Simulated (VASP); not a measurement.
# PaS (Fm-3m) in VASP: notebook, part 2 of 2

VASP 6.6.1.

## 3. Single point, PBEsol, collinear spin (19.35 Å³/atom)

This run uses another cell than the first one, of 19.35 Å³/atom.

INCAR reads:

```
SYSTEM = PaS
PREC = Accurate
ENCUT = 500
EDIFF = 1E-6
ISMEAR = 0
SIGMA = 0.05
LREAL = .FALSE.
LASPH = .TRUE.
NELM = 200
ALGO = Normal
ISIF = 2
LWAVE = .FALSE.
LCHARG = .FALSE.
ISPIN = 2
MAGMOM = 0.05 0
LORBIT = 11
LMAXMIX = 6
GGA = PS
NBANDS = 20
GGA_COMPAT = .FALSE.
```

KPOINTS reads:

```
Automatic mesh
0
G
  10 10 10
  0 0 0
```

POSCAR reads:

```
PaS
1.0
    0.0000000000      2.6845378580      2.6845378580
    2.6845378580      0.0000000000      2.6845378580
    2.6845378580      2.6845378580      0.0000000000
Pa S
1 1
Direct
    0.5000000000      0.5000000000      0.5000000000
    0.0000000000      0.0000000000      0.0000000000
```

Potentials or basis: VASP PAW PBE potentials, release 64 (Pa, S).

Launch:

```
> cat potpaw_PBE.64/Pa/POTCAR potpaw_PBE.64/S/POTCAR > POTCAR
> mpirun -np 1 vasp_std > vasp.out
```

OUTCAR:

```text
SYSTEM = PaS
   PREC = Accurate
   ENCUT = 500
   EDIFF = 1E-6
   ISMEAR = 0
   LREAL = .FALSE.
   LASPH = .TRUE.
   NELM = 200
   ISIF = 2
   ISPIN = 2
   LORBIT = 11
   GGA = PS

 ion  position               nearest neighbor table
   1  0.500  0.500  0.500-   2 2.68   2 2.68   2 2.68   2 2.68   2 2.68   2 2.68
   2  0.000  0.000  0.000-   1 2.68   1 2.68   1 2.68   1 2.68   1 2.68   1 2.68

  LATTYP: Found a face centered cubic cell.
 ALAT       =     5.3690757160

  Lattice vectors:

 A1 = (   0.0000000000,   2.6845378580,   2.6845378580)
 A2 = (   2.6845378580,   0.0000000000,   2.6845378580)
 A3 = (   2.6845378580,   2.6845378580,   0.0000000000)

Analysis of symmetry for initial positions (statically):
=====================================================================
 Subroutine PRICEL returns:
 Original cell was already a primitive cell.

 Routine SETGRP: Setting up the symmetry group for a
 face centered cubic supercell.

 Subroutine GETGRP returns: Found 48 space group operations
 (whereof 48 operations were pure point group operations)
 out of a pool of 48 trial point group operations.

The static configuration has the point symmetry O_h .

Analysis of symmetry for dynamics (positions and initial velocities):
=====================================================================
 Subroutine PRICEL returns:
 Original cell was already a primitive cell.

 Routine SETGRP: Setting up the symmetry group for a
 face centered cubic supercell.

 Subroutine GETGRP returns: Found 48 space group operations
 (whereof 48 operations were pure point group operations)
 out of a pool of 48 trial point group operations.

The dynamic configuration has the point symmetry O_h .

Analysis of structural, dynamic, and magnetic symmetry:
=====================================================================
 Subroutine PRICEL returns:
 Original cell was already a primitive cell.

 Routine SETGRP: Setting up the symmetry group for a
[... 151 lines left out ...]
  ---------------------------------------------------
  free energy    TOTEN  =       -17.95448572 eV

  energy without entropy =      -17.95339633  energy(sigma->0) =      -17.95394103

 E-fermi :  12.2965     XC(G=0): -12.0285

 val. band max:       12.2680569253   @ k =   0.3000   0.1000   0.0000
 cond. band min:      12.3785652247   @ k =   0.4000   0.2000   0.1000
 fundamental gap:      0.1105082993
 Fermi energy:        12.2965212557

 spin component 1

 k-point     1 :       0.0000    0.0000    0.0000
  band No.  band energies     occupation
      1     -29.9290      1.00000
      2      -6.0527      1.00000
      3      -6.0527      1.00000
      4      -6.0527      1.00000
      5      -2.9579      1.00000
      6       7.9911      1.00000
[... 541 lines left out ...]
     19      17.6326      0.00000
     20      17.7540      0.00000

 [... further k-points ...]

 spin component 2

 k-point     1 :       0.0000    0.0000    0.0000
  band No.  band energies     occupation
      1     -29.9290      1.00000
      2      -6.0526      1.00000
      3      -6.0526      1.00000
      4      -6.0526      1.00000
      5      -2.9579      1.00000
      6       7.9912      1.00000
[... 541 lines left out ...]
     19      17.6327      0.00000
     20      17.7540      0.00000

 [... further k-points ...]

------------------------ aborting loop because EDIFF is reached ----------------------------------------

  FORCE on cell =-STRESS in cart. coord.  units (eV):
  Direction    XX          YY          ZZ          XY          YZ          ZX
  --------------------------------------------------------------------------------------
  -------------------------------------------------------------------------------------
  Total        1.6240125      1.6240125      1.6240125      0.0000000     -0.0000000     -0.0000000
  in kB       67.2452103     67.2452103     67.2452103      0.0000000     -0.0000000     -0.0000000
  external PRESSURE =      67.2452103 kB  Pullay stress =       0.0000000 kB

 VOLUME and BASIS-vectors are now :
 -----------------------------------------------------------------------------
  energy-cutoff  :      500.00
  volume of cell :       38.69
      direct lattice vectors                 reciprocal lattice vectors
     0.000000000  2.684537858  2.684537858    -0.186251797  0.186251797  0.186251797
     2.684537858  0.000000000  2.684537858     0.186251797 -0.186251797  0.186251797
     2.684537858  2.684537858  0.000000000     0.186251797  0.186251797 -0.186251797

 POSITION                                       TOTAL-FORCE (eV/Angst)
 -----------------------------------------------------------------------------------
      2.68454      2.68454      2.68454         0.000000     -0.000000      0.000000
      0.00000      0.00000      0.00000        -0.000000      0.000000     -0.000000
 -----------------------------------------------------------------------------------
    total drift:                                0.000000      0.000000      0.000000

  FREE ENERGIE OF THE ION-ELECTRON SYSTEM (eV)
  ---------------------------------------------------
  free  energy   TOTEN  =       -17.9544857216 eV

  energy  without entropy=      -17.9533963310  energy(sigma->0) =      -17.95394103

 total charge

# of ion       s       p       d       f       tot
--------------------------------------------------
    1        2.133   5.955   1.405   1.428  10.920
    2        1.321   2.452   0.000   0.000   3.773
--------------------------------------------------
tot          3.454   8.406   1.405   1.428  14.693

 magnetization (x)

# of ion       s       p       d       f       tot
--------------------------------------------------
    1       -0.000  -0.000   0.000   0.000   0.000
    2        0.000   0.000   0.000   0.000   0.000
--------------------------------------------------
tot         -0.000   0.000   0.000   0.000   0.000
```

Run time: 2 min. Hardware: 1 thread of Intel Xeon 8259CL, shared host; peak memory 0.22 GiB.

What came out:

```yaml
Free_energy: -17.9545 eV
Pressure: 6.7 GPa
Net_moment: 0.00 μB per cell
Valence_electrons_inside_the_program's_atomic_spheres: Pa 10.92; S 3.77
```

Caveat: the cell stands under pressure; the PAW data sets were made with another functional, which shifts forces and pressure a little; spin-orbit coupling is left out, which moves the levels of the heavy elements.

## 4. Single point, PBEsol, collinear spin (19.75 Å³/atom)

This run uses another cell than the first one, of 19.75 Å³/atom.

INCAR reads:

```
SYSTEM = PaS
  PREC = Accurate
  ENCUT = 500
  EDIFF = 1E-6
  ISMEAR = 0
  SIGMA = 0.05
  LREAL = .False.
  LASPH = .True.
  NELM = 200
  ALGO = Normal
  ISIF = 2
  LWAVE = .False.
  LCHARG = .True.
  ISPIN = 2
  MAGMOM = 0.05 0
  LORBIT = 11
  LMAXMIX = 6
  GGA = PS
  LELF = .True.
  LVHAR = .True.
  NBANDS = 20
  GGA_COMPAT = .False.
```

KPOINTS reads:

```
regular mesh
0
Gamma
  10 10 10
  0 0 0
```

POSCAR reads:

```
PaS
1.0
    0.0000000000      2.7030524972      2.7030524972
    2.7030524972      0.0000000000      2.7030524972
    2.7030524972      2.7030524972      0.0000000000
Pa S
1 1
Direct
    0.5000000000      0.5000000000      0.5000000000
    0.0000000000      0.0000000000      0.0000000000
```

Launch:

```
> cat potpaw_PBE.64/Pa/POTCAR potpaw_PBE.64/S/POTCAR > POTCAR
> mpirun -np 1 vasp_std > vasp.out
```

It took 2.1 min on 1 thread of Intel Xeon 8259CL, shared host; peak memory 0.22 GiB.

The run converged. Its results:

```
Free energy                                           : -17.9793 eV
Pressure                                              : 3.0 GPa
Net moment                                            : 0.00 μB per cell
Valence electrons inside the program's atomic spheres : Pa 10.87; S 3.76
```

Levels at points of the mesh, in eV from the Fermi level:
Spin up:
```
           k point  band 6  band 7  band 8  band 9  band 10  band 11  band 12  band 13
(0.00, 0.00, 0.00)   -4.28   -4.28   -4.28   -0.67    -0.67    -0.67    -0.17     0.66
(0.50, 0.00, 0.00)   -7.47   -6.02   -6.02   -0.19     0.14     0.14     0.95     0.95
(0.50, 0.50, 0.00)   -3.82   -3.82   -3.41   -3.33     0.55     0.60     0.87     0.87
```
Spin down:
| k point | band 6 | band 7 | band 8 | band 9 | band 10 | band 11 | band 12 | band 13 |
| --- | --- | --- | --- | --- | --- | --- | --- | --- |
| (0.00, 0.00, 0.00) | -4.28 | -4.28 | -4.28 | -0.67 | -0.67 | -0.67 | -0.17 | 0.66 |
| (0.50, 0.00, 0.00) | -7.47 | -6.02 | -6.02 | -0.19 | 0.14 | 0.14 | 0.95 | 0.95 |
| (0.50, 0.50, 0.00) | -3.82 | -3.82 | -3.41 | -3.33 | 0.55 | 0.60 | 0.87 | 0.87 |

Caveat: the cell stands under pressure; the PAW data sets were made with another functional, which shifts forces and pressure a little; spin-orbit coupling is left out, which moves the levels of the heavy elements.

## 5. Summary

```tsv
cell	k mesh	gap on the mesh (eV)	pressure (GPa)	moment (μB)
a = 4.223 Å, angles 60.0°, 2 atoms	6 × 6 × 6	none	-21.8	0.77
a = 3.797 Å, angles 60.0°, 2 atoms	10 × 10 × 10	none	6.7	0.00
a = 3.823 Å, angles 60.0°, 2 atoms	10 × 10 × 10	none	3.0	0.00
```

Alike in all rows: task single point; level PBEsol; potentials or basis VASP PAW PBE potentials, release 64 (Pa, S); spin collinear; cutoff (eV) 500; smearing gaussian 0.05 eV.

Caveats: the PAW data sets were made with another functional, which shifts forces and pressure a little; spin-orbit coupling is left out, which moves the levels of the heavy elements; the cell stands under pressure (at least some runs); the cell stands under tension (at least some runs).

Absolute energies hang on the potentials; compare differences alone.

The gap in the log of VASP goes by the Fermi energy; the results here count the filled bands.